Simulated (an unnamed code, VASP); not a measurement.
Cl: VASP beside the unnamed code

```xyz
4
Lattice="3.2922 -2.0343 0.0000 3.2922 2.0343 0.0000 0.0000 0.0000 8.0988" Properties=species:S:1:pos:R:3 pbc="T T T"
Cl    3.2922   -1.5284    0.8812
Cl    3.2922   -0.5060    4.9306
Cl    3.2922    1.5284    7.2176
Cl    3.2922    0.5060    3.1682
```

Alike in both runs: functional PBE; dispersion D3(BJ); k mesh 8 × 8 × 4; occupations gaussian, width 0.02 eV; no spin polarisation.

The unnamed code relaxed the structure, and its values are those at the end. VASP's run is a single point on that final structure, the one shown.

|  | VASP | unnamed code |
| --- | --- | --- |
| version | VASP 6.6.1 | unnamed code |
| potentials or method | VASP PAW PBE potentials, release 64 (Cl) | scalar-relativistic, plane waves, PAW |
| plane-wave cutoff (eV) | 520 | 420 |
| valence electrons in the cell | 28 | 28 |

```tsv
	VASP	unnamed code	unnamed code less VASP
gap on the k mesh at the Fermi level (eV)	2.24	2.19	-0.045
least direct gap on the mesh (eV)	2.24	2.19	-0.045
pressure (GPa)	-0.4	0.0	+0.36
rms of the force components (eV/Å)	0.097	0.003	-0.0945
```

Time and hardware:

|  | VASP | unnamed code |
| --- | --- | --- |
| wall time | not given | 76 s |
| run on | 1 core | 1 thread |
| processor | Intel Xeon 8259CL | Arm Neoverse V1 |
| launch command | `mpirun -np 1 vasp_std > vasp.out` | `dft run input.yaml --threads 1 --pin off --max-ram 2560MiB --backend cpu --events-out ev --progress --plain --runs-dir out` |

Each time is that of a single run on a host shared with other jobs, which can slow it. The unnamed code's time covers its whole relaxation, of 10 steps. The unnamed code was a development build. These times show the scale of the cost.
